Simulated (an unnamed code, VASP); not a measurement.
**C: VASP beside the unnamed code**

INCAR

```
SYSTEM = C
ALGO     = Normal         ! electronic algorithm
EDIFF    = 1E-7           ! SCF threshold, eV
ENCUT    = 520            ! plane-wave cutoff, eV
GGA      = PE             ! functional
ISIF     = 2              ! what is computed and relaxed
ISMEAR   = 0              ! smearing method
LASPH    = .TRUE.         ! aspherical terms in the spheres
LCHARG   = .FALSE.        ! write CHGCAR
LREAL    = .FALSE.        ! projectors in reciprocal space
LWAVE    = .FALSE.        ! write WAVECAR
NBANDS   = 26             ! bands
NELM     = 60             ! most SCF steps
PREC     = Accurate       ! precision mode
SIGMA    = 0.05           ! smearing width, eV
```

The input KPOINTS:

```
k-points
0
G
  12 12 4
  0 0 0
```

The input POSCAR:

```
C
1.0
    2.5180642186      0.0000000000      0.0000000000
   -1.2590321093      2.1807075817      0.0000000000
    0.0000000000      0.0000000000      8.3046919353
C
8
Direct
   -0.0542371518     -0.0531937436      0.0929732494
    0.0542371518      0.0531937436      0.5929732494
    0.0542371518      0.0531937436      0.4070267506
   -0.0542371518     -0.0531937436      0.9070267506
    0.2889201674      0.6231079162      0.1555299995
    0.7110798326      0.3768920838      0.6555299995
    0.3777464993      0.7102254172      0.3444700005
    0.6222535007      0.2897745828      0.8444700005
```

Input for the unnamed code:

```yaml
crystal:
  lattice:
    - [2.5180642186, 0.0, 0.0]
    - [-1.2590321093, 2.1807075817, 0.0]
    - [0.0, 0.0, 8.3046919353]
  atoms:
    - { symbol: C, position: [-0.0542371518, -0.0531937436, 0.0929732494] }
    - { symbol: C, position: [0.0542371518, 0.0531937436, 0.5929732494] }
    - { symbol: C, position: [0.0542371518, 0.0531937436, 0.4070267506] }
    - { symbol: C, position: [-0.0542371518, -0.0531937436, 0.9070267506] }
    - { symbol: C, position: [0.2889201674, 0.6231079162, 0.1555299995] }
    - { symbol: C, position: [0.7110798326, 0.3768920838, 0.6555299995] }
    - { symbol: C, position: [0.3777464993, 0.7102254172, 0.3444700005] }
    - { symbol: C, position: [0.6222535007, 0.2897745828, 0.8444700005] }
basis:
  ecutwfc: 520.0
kpoints:
  mp_grid: { grid: [12, 12, 4] }
hamiltonian:
  xc: pbe
  pseudopotentials: { kind: paw, paw: { folder: soft_1 } }
scf:
  occupations: { method: gaussian, width: 0.05 }
output:
  forces: true
  stress: true
  eigenvalues: true
```

Change from the starting cell: mode 4 frozen in at -0.070 Å and mode 5 at -0.116 Å (largest displacements).

Alike in both runs: task single point; functional PBE; k mesh 12 × 12 × 4; occupations gaussian, width 0.05 eV; no spin polarisation.

|  | VASP | unnamed code |
| --- | --- | --- |
| version | VASP 6.6.1 | unnamed code |
| potentials or method | VASP PAW PBE potentials, release 64 (C) | scalar-relativistic, plane waves, PAW |
| plane-wave cutoff (eV) | 520 | 520 |
| valence electrons in the cell | 32 | 32 |

The unnamed code gave:

* gap on the k mesh at the Fermi level (eV): 4.54
* least direct gap on the mesh (eV): 5.33
* pressure (GPa): 0.2
* traceless stress, the component that is largest in VASP (GPa): -1.02
* rms of the force components (eV/Å): 0.481

Question: What did VASP give for the same quantities?

Answer: gap on the k mesh at the Fermi level (eV): 4.53; least direct gap on the mesh (eV): 5.33; pressure (GPa): 0.8; traceless stress, the component that is largest in VASP (GPa): -1.02; rms of the force components (eV/Å): 0.481.

Atom by atom the forces differ by 0.006 eV/Å (rms over components). With one functional, cell and mesh, what is left measures potentials, basis and numerics.

Run times:

|  | VASP | unnamed code |
| --- | --- | --- |
| wall time | not given | 30 s |
| run on | 1 core | 2 threads |
| processor | AMD EPYC 9R45 (Zen 5) | Arm Neoverse N1 |
| launch command | `mpirun -np 1 vasp_std > vasp.out` | `dft run input.yaml --threads 2 --pin off --max-ram 4096MiB --backend cpu --events-out ev --progress --plain --runs-dir out` |

Each time is that of a single run on a host shared with other jobs, which can slow it. A time includes anything else that the run computed. The unnamed code was a development build. These times show the scale of the cost.
